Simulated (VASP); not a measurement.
# H2CNO (P2_1/c) in VASP: a series of runs

The runs below take H2CNO through single point, with PBE+D3(BJ).

All numbers are computed with VASP 6.6.1; they aren't measurements. Logs are shortened: lines on timing, memory, paths and dates and some standing lists are left out, and cuts for length are marked.

## 1. The cell of the first run

Symmetry: P2_1/c, No. 14, monoclinic system. The conventional cell has a = 3.511 Å, b = 6.209 Å, c = 8.977 Å, α = 90.00°, β = 112.63°, γ = 90.00°. H (site symmetry 1) has 1 N at 1.05 Å within 1.4 Å. Within 1.5 Å of H (site symmetry 1) lie 1 C at 1.10 Å. Within 1.5 Å of C (site symmetry 1) lie 1 H at 1.10 Å and 1 O at 1.25 Å and 1 N at 1.34 Å. N (site symmetry 1) has 1 H at 1.05 Å and 1 C at 1.34 Å and 1 N at 1.38 Å within 1.4 Å. O (site symmetry 1) has 1 C at 1.25 Å and 1 H at 1.72 Å within 1.8 Å.

## 2. Single point, PBE+D3(BJ)

Input file INCAR:

```
SYSTEM = H2CNO
  PREC = Accurate
  ENCUT = 520
  EDIFF = 1E-7
  ISMEAR = 0
  SIGMA = 0.1
  LREAL = Auto
  LASPH = .True.
  NELM = 100
  ALGO = Fast
  ISIF = 2
  LWAVE = .False.
  LCHARG = .False.
  GGA = PE
  IVDW = 12
  NBANDS = 50
```

Input file KPOINTS:

```
regular mesh
0
Gamma
  6 4 4
  0 0 0
```

Input file POSCAR:

```
H2CNO
1.0
    3.5114186538      0.0000000000     -0.0116785987
    0.0000000000      6.2090204407      0.0000000000
   -3.4268200136      0.0000000000      8.2968091731
H C N O
8 4 4 4
Direct
    0.7075799341      0.8297614786      0.9008538337
    0.2924200659      0.3297614786      0.5991461663
    0.2924200659      0.1702385214      0.0991461663
    0.7075799341      0.6702385214      0.4008538337
    0.9824727418      0.6162743606      0.1282051976
    0.0175272582      0.1162743606      0.3717948024
    0.0175272582      0.3837256394      0.8717948024
    0.9824727418      0.8837256394      0.6282051976
    0.1107477294      0.7801928661      0.1389639171
    0.8892522706      0.2801928661      0.3610360829
    0.8892522706      0.2198071339      0.8610360829
    0.1107477294      0.7198071339      0.6389639171
    0.9371719900      0.8958856977      0.0038670014
    0.0628280100      0.3958856977      0.4961329986
    0.0628280100      0.1041143023      0.9961329986
    0.9371719900      0.6041143023      0.5038670014
    0.3875723436      0.8495433174      0.2643486920
    0.6124276564      0.3495433174      0.2356513080
    0.6124276564      0.1504566826      0.7356513080
    0.3875723436      0.6504566826      0.7643486920
```

Potentials or basis: VASP PAW PBE potentials, release 64 (H, C, N, O).

On the command line:

```
cat potpaw_PBE.64/H/POTCAR potpaw_PBE.64/C/POTCAR potpaw_PBE.64/N/POTCAR potpaw_PBE.64/O/POTCAR > POTCAR
mpirun -np 1 vasp_std > vasp.out
```

OUTCAR:

```text
SYSTEM = H2CNO
   PREC = Accurate
   ENCUT = 520
   EDIFF = 1E-7
   ISMEAR = 0
   LREAL = Auto
   LASPH = .True.
   NELM = 100
   ISIF = 2
   GGA = PE
   IVDW = 12
 IVDW          = 12

 ion  position               nearest neighbor table
   1  0.708  0.830  0.901-  13 1.05
   2  0.292  0.330  0.599-  14 1.05
   3  0.292  0.170  0.099-  15 1.05
   4  0.708  0.670  0.401-  16 1.05
   5  0.982  0.616  0.128-   9 1.10
   6  0.018  0.116  0.372-  10 1.10
   7  0.018  0.384  0.872-  11 1.10
   8  0.982  0.884  0.628-  12 1.10
   9  0.111  0.780  0.139-   5 1.10  17 1.25  13 1.34
  10  0.889  0.280  0.361-   6 1.10  18 1.25  14 1.34
  11  0.889  0.220  0.861-   7 1.10  19 1.25  15 1.34
  12  0.111  0.720  0.639-   8 1.10  20 1.25  16 1.34
  13  0.937  0.896  0.004-   1 1.05   9 1.34  15 1.38
  14  0.063  0.396  0.496-   2 1.05  10 1.34  16 1.38
  15  0.063  0.104  0.996-   3 1.05  11 1.34  13 1.38
  16  0.937  0.604  0.504-   4 1.05  12 1.34  14 1.38
  17  0.388  0.850  0.264-   9 1.25
  18  0.612  0.350  0.236-  10 1.25
  19  0.612  0.150  0.736-  11 1.25
  20  0.388  0.650  0.764-  12 1.25

  LATTYP: Found a simple monoclinic cell.
 ALAT       =     3.5114380746
 B/A-ratio  =     1.7682272359
 C/A-ratio  =     2.3595923668
 COS(beta)  =    -0.0068846112

  Lattice vectors:

 A1 = (   3.5114186538,   0.0000000000,  -0.0116785987)
 A2 = (   0.0000000000,  -6.2090204407,   0.0000000000)
 A3 = (  -0.0845986402,   0.0000000000,  -8.2851305744)

Analysis of symmetry for initial positions (statically):
=====================================================================
 Subroutine PRICEL returns:
 Original cell was already a primitive cell.

 Routine SETGRP: Setting up the symmetry group for a
 simple monoclinic supercell.

 Subroutine GETGRP returns: Found  4 space group operations
 (whereof  2 operations were pure point group operations)
 out of a pool of  4 trial point group operations.

The static configuration has the point symmetry S_2 .
 The point group associated with its full space group is C_2h.

Analysis of symmetry for dynamics (positions and initial velocities):
=====================================================================
 Subroutine PRICEL returns:
 Original cell was already a primitive cell.

 Routine SETGRP: Setting up the symmetry group for a
 simple monoclinic supercell.

 Subroutine GETGRP returns: Found  4 space group operations
 (whereof  2 operations were pure point group operations)
 out of a pool of  4 trial point group operations.

The dynamic configuration has the point symmetry S_2 .
 The point group associated with its full space group is C_2h.

 Subroutine INISYM returns: Found  4 space group operations
 (whereof  2 operations are pure point group operations),
 and found     1 'primitive' translations

----------------------------------------------------------------------------------------

                                     Primitive cell

  volume of cell :     180.6424

  direct lattice vectors                    reciprocal lattice vectors
     3.511418654  0.000000000 -0.011678599     0.285176926  0.000000000  0.117786245
     0.000000000  6.209020441  0.000000000     0.000000000  0.161056001  0.000000000
    -3.426820014  0.000000000  8.296809173     0.000401415  0.000000000  0.120694059

  length of vectors
     3.511438075  6.209020441  8.976644020     0.308544128  0.161056001  0.120694727

  position of ions in fractional coordinates (direct lattice)
     0.707579934  0.829761479  0.900853834
     0.292420066  0.329761479  0.599146166
     0.292420066  0.170238521  0.099146166
     0.707579934  0.670238521  0.400853834
     0.982472742  0.616274361  0.128205198
     0.017527258  0.116274361  0.371794802
[... 12 lines left out ...]
     0.612427656  0.150456683  0.735651308
     0.387572344  0.650456683  0.764348692

  ion indices of the primitive-cell ions
   primitive index   ion index
                 1           1
                 2           2
                 3           3
                 4           4
                 5           5
                 6           6
[... 12 lines left out ...]
                19          19
                20          20

----------------------------------------------------------------------------------------

 KPOINTS: regular mesh

Automatic generation of k-mesh.
 Grid dimensions read from file:
 generate k-points for:    6    4    4

 Generating k-lattice:

  Cartesian coordinates                     Fractional coordinates (reciprocal lattice)
     0.047529488  0.000000000  0.019631041     0.166666667  0.000000000  0.000000000
     0.000000000  0.040264000  0.000000000     0.000000000  0.250000000  0.000000000
     0.000100354  0.000000000  0.030173515     0.000000000  0.000000000  0.250000000

  Length of vectors
     0.051424021  0.040264000  0.030173682

  Shift w.r.t. Gamma in fractional coordinates (k-lattice)
     0.000000000  0.000000000  0.000000000

 Subroutine IBZKPT returns following result:
 ===========================================

 Found     42 irreducible k-points:

 Following reciprocal coordinates:
            Coordinates               Weight
  0.000000  0.000000  0.000000      1.000000
  0.166667  0.000000  0.000000      2.000000
  0.333333  0.000000  0.000000      2.000000
  0.500000  0.000000 -0.000000      1.000000
  0.000000  0.250000  0.000000      2.000000
  0.166667  0.250000  0.000000      4.000000
[... 16 lines left out ...]
 -0.333333  0.250000  0.250000      4.000000
 -0.166667  0.250000  0.250000      4.000000
 [... further k-points ...]
   k-points           NKPTS =     42   k-points in BZ     NKDIM =     42   number of bands    NBANDS=     50
   number of dos      NEDOS =    301   number of ions     NIONS =     20
   total plane-waves  NPLWV =  94080
   dimension x,y,z NGX =    28 NGY =   48 NGZ =   70
   dimension x,y,z NGXF=    56 NGYF=   96 NGZF=  140
   ions per type =               8   4   4   4
   NGX,Y,Z   is equivalent  to a cutoff of  13.26, 12.85, 12.96 a.u.
   NGXF,Y,Z  is equivalent  to a cutoff of  26.51, 25.70, 25.93 a.u.
 SYSTEM =  H2CNO
   PREC   = accura    normal or accurate (medium, high low for compatibility)
   ISTART =      0    job   : 0-new  1-cont  2-samecut
   ICHARG =      2    charge: 1-file 2-atom 10-const
   ISPIN  =      1    spin polarized calculation?
   LNONCOLLINEAR =      F non collinear calculations
   LSORBIT =      F    spin-orbit coupling
   LASPH  =      T    aspherical Exc in radial PAW
   ENCUT  =  520.0 eV  38.22 Ry    6.18 a.u.   6.53 11.54 16.69*2*pi/ulx,y,z
   NELM   =    100;   NELMIN=  2; NELMDL= -5     # of ELM steps
   EDIFF  = 0.1E-06   stopping-criterion for ELM
   LREAL  =      T    real-space projection
   EDIFFG = 0.1E-05   stopping-criterion for IOM
   NSW    =      0    number of steps for IOM
   IBRION =     -1    ionic relax: 0-MD 1-quasi-New 2-CG
   NFREE  =      0    steps in history (QN), initial steepest desc. (CG)
   ISIF   =      2    stress and relaxation
   ISYM   =      2    0-nonsym 1-usesym 2-fastsym
   POTIM  = 0.5000    time-step for ionic-motion
   TEBEG  =    0.0;   TEEND  =   0.0 temperature during run
   PSTRESS=    0.0 pullay stress
   NELECT =      68.0000    total number of electrons
   NUPDOWN=      -1.0000    fix difference up-down
   EMIN   =  10.00;   EMAX   =-10.00  energy-range for DOS
   EFERMI =   0.00;   METHOD = LEGACY
   ISMEAR =     0;   SIGMA  =   0.10  broadening in eV -4-tet -1-fermi 0-gaus
   EFERMI_NEDOS =   21; number of points for ismear=-14 and -15
   IALGO  =     68    algorithm
   IMIX   =      4    mixing-type and parameters
     AMIX     =   0.40;   BMIX     =  1.00
     AMIX_MAG =   1.60;   BMIX_MAG =  1.00
  volume/ion in A,a.u.               =       9.03        60.95
  Fermi-wavevector in a.u.,A,eV,Ry     =   1.182055  2.233761 19.010811  1.397255
  Thomas-Fermi vector in A             =   2.318317
   LORBIT       =      0    0 simple, 1 ext, 2 COOP (PROOUT), +10 PAW based schemes
   GGA     = PE    functional components
   LHFCALC =     F    Hartree Fock is set to
   AEXX    =    0.0000 exact exchange contribution
   IVDW    =    12    specifies the selected vdW correction
   LEPSILON=     F    determine dielectric tensor
   LRPA    =     F    only Hartree local field effects (RPA)
 non-spin polarized calculation
 RMM-DIIS sequential band-by-band and
 Gauss-broadening in eV      SIGMA  =   0.10
  energy-cutoff  :      520.00
  volume of cell :      180.64
 maximum number of plane-waves:      4903
 NGX is ok and might be reduce to    28
   NGX = 13   NGY = 23   NGZ = 33

 number of electron      67.9999990 magnetization

 Free energy of the ion-electron system (eV)
  ---------------------------------------------------
  ext. energy  EPLUGINS =         0.00000000
  ---------------------------------------------------
  free energy    TOTEN  =      -125.62233588 eV

  energy without entropy =     -125.62233588  energy(sigma->0) =     -125.62233588

 E-fermi :   0.4788     XC(G=0):  -8.5379

 val. band max:        0.0141936457   @ k =   0.5000   0.0000  -0.0000
 cond. band min:       3.5365126731   @ k =   0.5000   0.0000  -0.0000
 fundamental gap:      3.5223190274
 Fermi energy:         0.4788329635

 k-point     1 :       0.0000    0.0000    0.0000
  band No.  band energies     occupation
      1     -21.7157      2.00000
      2     -21.4527      2.00000
      3     -20.7071      2.00000
      4     -20.6310      2.00000
      5     -19.5841      2.00000
      6     -19.3188      2.00000
[... 38 lines left out ...]
     45       8.9794      0.00000
     46       9.4031      0.00000

 k-point     2 :       0.1667    0.0000    0.0000
  band No.  band energies     occupation
      1     -21.6452      2.00000
      2     -21.4870      2.00000
      3     -20.6647      2.00000
      4     -20.6154      2.00000
      5     -19.5162      2.00000
      6     -19.3645      2.00000
[... 1070 lines left out ...]
 k-point    24 :      -0.1667    0.2500    0.2500
  band No.  band energies     occupation
      1     -21.6466      2.00000
      2     -21.4751      2.00000
      3     -20.6702      2.00000
      4     -20.6214      2.00000
      5     -19.5299      2.00000
      6     -19.3525      2.00000
[... 38 lines left out ...]
     45       8.9619      0.00000
     46       9.6687      0.00000

 [... further k-points ...]

 [bands above 46 left out]

------------------------ aborting loop because EDIFF is reached ----------------------------------------

 Edisp (eV)   -1.43466

 E8    (eV) :    -0.3419

  FORCE on cell =-STRESS in cart. coord.  units (eV):
  Direction    XX          YY          ZZ          XY          YZ          ZX
  --------------------------------------------------------------------------------------
  -------------------------------------------------------------------------------------
  Total       0.21460    -0.01963     1.00659     0.00000     0.00000     0.56230
  in kB       1.90338    -0.17413     8.92774     0.00000     0.00000     4.98726
  external pressure =        3.55 kB  Pullay stress =        0.00 kB

 VOLUME and BASIS-vectors are now :
 -----------------------------------------------------------------------------
  energy-cutoff  :      520.00
  volume of cell :      180.64
      direct lattice vectors                 reciprocal lattice vectors
     3.511418654  0.000000000 -0.011678599     0.285176926  0.000000000  0.117786245
     0.000000000  6.209020441  0.000000000     0.000000000  0.161056001  0.000000000
    -3.426820014  0.000000000  8.296809173     0.000401415  0.000000000  0.120694059

 POSITION                                       TOTAL-FORCE (eV/Angst)
 -----------------------------------------------------------------------------------
     -0.60245      5.15201      7.46595        -0.003809     -0.022596      0.006717
     -1.02636      2.04750      4.96759         0.003809     -0.022596     -0.006717
      0.68705      1.05701      0.81918         0.003809      0.022596     -0.006717
      1.11096      4.16152      3.31754        -0.003809      0.022596      0.006717
      3.01054      3.82646      1.05222         0.005388      0.018588     -0.009796
     -1.21253      0.72195      3.08451        -0.005388      0.018588      0.009796
[... 12 lines left out ...]
     -0.37045      0.93419      6.09641        -0.166447     -0.109396     -0.321043
     -1.25836      4.03870      6.33713         0.166447     -0.109396      0.321043
 -----------------------------------------------------------------------------------
    total drift:                                0.000000      0.000000     -0.000000

  FREE ENERGIE OF THE ION-ELECTRON SYSTEM (eV)
  ---------------------------------------------------
  free  energy   TOTEN  =      -127.0569986239 eV

  energy  without entropy=     -127.0569986239  energy(sigma->0) =     -127.05699862
```

Wall time 5.3 min (1 thread of Intel Xeon 6975P-C (Granite Rapids), shared host); peak memory 0.45 GiB.

Results:

| Quantity | Value |
| --- | --- |
| Free energy | -127.0570 eV |
| Pressure | 0.4 GPa |
| Largest force | 0.378 eV/Å |
| Band gap on the k mesh | 3.52 eV |
| Dispersion energy per atom | -0.072 eV |

Forces on the atoms (eV/Å):
```
H   -0.004 -0.023  0.007
H    0.004 -0.023 -0.007
H    0.004  0.023 -0.007
H   -0.004  0.023  0.007
H    0.005  0.019 -0.010
H   -0.005  0.019  0.010
H   -0.005 -0.019  0.010
H    0.005 -0.019 -0.010
C   -0.169 -0.152 -0.282
C    0.169 -0.152  0.282
C    0.169  0.152  0.282
C   -0.169  0.152 -0.282
N   -0.007  0.010 -0.007
N    0.007  0.010  0.007
N    0.007 -0.010  0.007
N   -0.007 -0.010 -0.007
O    0.166  0.109  0.321
O   -0.166  0.109 -0.321
O   -0.166 -0.109 -0.321
O    0.166 -0.109  0.321
```

Levels at points of the mesh, in eV from the valence-band top:
| k point | band 31 | band 32 | band 33 | band 34 | band 35 | band 36 | band 37 | band 38 |
| --- | --- | --- | --- | --- | --- | --- | --- | --- |
| (0.00, 0.00, 0.00) | -0.99 | -0.96 | -0.44 | -0.24 | 3.85 | 4.24 | 4.84 | 5.39 |
| (0.50, 0.00, 0.00) | -1.08 | -0.73 | -0.56 | 0.00 | 3.52 | 4.25 | 5.17 | 5.45 |
| (0.00, 0.50, 0.00) | -0.85 | -0.85 | -0.31 | -0.31 | 3.88 | 3.88 | 5.23 | 5.23 |
| (0.50, 0.50, 0.00) | -0.94 | -0.94 | -0.27 | -0.27 | 3.95 | 3.95 | 5.32 | 5.32 |
| (0.00, 0.00, 0.50) | -1.00 | -1.00 | -0.36 | -0.36 | 4.03 | 4.03 | 5.12 | 5.12 |
| (0.50, 0.00, 0.50) | -0.91 | -0.91 | -0.29 | -0.29 | 3.88 | 3.88 | 5.33 | 5.33 |
| (0.00, 0.50, 0.50) | -1.14 | -1.14 | -0.28 | -0.28 | 3.88 | 3.88 | 5.23 | 5.23 |
| (0.50, 0.50, 0.50) | -1.17 | -1.17 | -0.29 | -0.29 | 3.95 | 3.95 | 5.29 | 5.29 |

## 3. Single point, PBE+D3(BJ)

This run uses another cell than the first one, of 9.10 Å³/atom.

Input file INCAR:

```
ALGO = Fast
EDIFF = 1E-6
ENCUT = 520
GGA = PE
ISIF = 2
ISMEAR = 0
IVDW = 12
LASPH = True
LCHARG = False
LREAL = Auto
LWAVE = False
NBANDS = 50
NELM = 100
PREC = Accurate
SIGMA = 0.02
```

Input file KPOINTS:

```
k-points
0
Gamma
  6 4 4
```

Input file POSCAR:

```
H2CNO
1.0
    3.5429107179      0.0000000000     -0.0289520504
    0.0000000000      6.2030735434      0.0000000000
   -3.4983168380      0.0000000000      8.3119552419
H C N O
8 4 4 4
Direct
    0.7057470086      0.8294675021      0.9010411173
    0.2942529914      0.3294675021      0.5989588827
    0.2942529914      0.1705324979      0.0989588827
    0.7057470086      0.6705324979      0.4010411173
    0.9788450297      0.6174190189      0.1285361011
    0.0211549703      0.1174190189      0.3714638989
    0.0211549703      0.3825809811      0.8714638989
    0.9788450297      0.8825809811      0.6285361011
    0.1092636038      0.7807424820      0.1395658330
    0.8907363962      0.2807424820      0.3604341670
    0.8907363962      0.2192575180      0.8604341670
    0.1092636038      0.7192575180      0.6395658330
    0.9360742879      0.8962892718      0.0041738615
    0.0639257121      0.3962892718      0.4958261385
    0.0639257121      0.1037107282      0.9958261385
    0.9360742879      0.6037107282      0.5041738615
    0.3874050100      0.8496340985      0.2652634615
    0.6125949900      0.3496340985      0.2347365385
    0.6125949900      0.1503659015      0.7347365385
    0.3874050100      0.6503659015      0.7652634615
```

Potentials or basis: VASP PAW PBE potentials, release 64 (H, C, N, O).

On the command line:

```
cat potpaw_PBE.64/H/POTCAR potpaw_PBE.64/C/POTCAR potpaw_PBE.64/N/POTCAR potpaw_PBE.64/O/POTCAR > POTCAR
mpirun -np 1 vasp_std > vasp.out
```

Wall time 16 min (1 thread of Intel Xeon Platinum 8488C (Sapphire Rapids), shared host); peak memory 0.44 GiB.

It converged, with:

```yaml
Free_energy: -127.0590 eV
Pressure: 0.4 GPa
Largest_force: 0.379 eV/Å
Band_gap_on_the_k_mesh: 3.54 eV
Dispersion_energy_per_atom: -0.071 eV
```

Forces on the atoms (eV/Å):
```
H    0.006 -0.003  0.017
H   -0.006 -0.003 -0.017
H   -0.006  0.003 -0.017
H    0.006  0.003  0.017
H    0.000 -0.002  0.000
H    0.000 -0.002  0.000
H    0.000  0.002  0.000
H    0.000  0.002  0.000
C   -0.163 -0.139 -0.291
C    0.163 -0.139  0.291
C    0.163  0.139  0.291
C   -0.163  0.139 -0.291
N   -0.017 -0.012 -0.037
N    0.017 -0.012  0.037
N    0.017  0.012  0.037
N   -0.017  0.012 -0.037
O    0.165  0.117  0.320
O   -0.165  0.117 -0.320
O   -0.165 -0.117 -0.320
O    0.165 -0.117  0.320
```

Stress tensor (GPa, compression positive):
```
0.05 0.00 0.58
0.00 0.03 0.00
0.58 0.00 1.00
```

Levels at points of the mesh, in eV from the valence-band top:
| k point | band 30 | band 31 | band 32 | band 33 | band 34 | band 35 | band 36 | band 37 | band 38 | band 39 |
| --- | --- | --- | --- | --- | --- | --- | --- | --- | --- | --- |
| (0.00, 0.00, 0.00) | -1.27 | -1.00 | -0.96 | -0.46 | -0.24 | 3.83 | 4.23 | 4.85 | 5.39 | 6.15 |
| (0.50, 0.00, 0.00) | -1.13 | -1.08 | -0.73 | -0.55 | 0.00 | 3.54 | 4.25 | 5.17 | 5.45 | 7.38 |
| (0.00, 0.50, 0.00) | -1.39 | -0.86 | -0.86 | -0.32 | -0.32 | 3.87 | 3.87 | 5.23 | 5.23 | 6.25 |
| (0.50, 0.50, 0.00) | -1.41 | -0.95 | -0.95 | -0.26 | -0.26 | 3.95 | 3.95 | 5.32 | 5.32 | 7.54 |
| (0.00, 0.00, 0.50) | -1.34 | -1.01 | -1.01 | -0.37 | -0.37 | 4.02 | 4.02 | 5.12 | 5.12 | 6.44 |
| (0.50, 0.00, 0.50) | -1.32 | -0.92 | -0.92 | -0.29 | -0.29 | 3.90 | 3.90 | 5.32 | 5.32 | 7.61 |
| (0.00, 0.50, 0.50) | -1.22 | -1.14 | -1.14 | -0.29 | -0.29 | 3.87 | 3.87 | 5.24 | 5.24 | 6.61 |
| (0.50, 0.50, 0.50) | -1.26 | -1.17 | -1.17 | -0.28 | -0.28 | 3.95 | 3.95 | 5.30 | 5.30 | 7.75 |

A k mesh can miss the band edges.
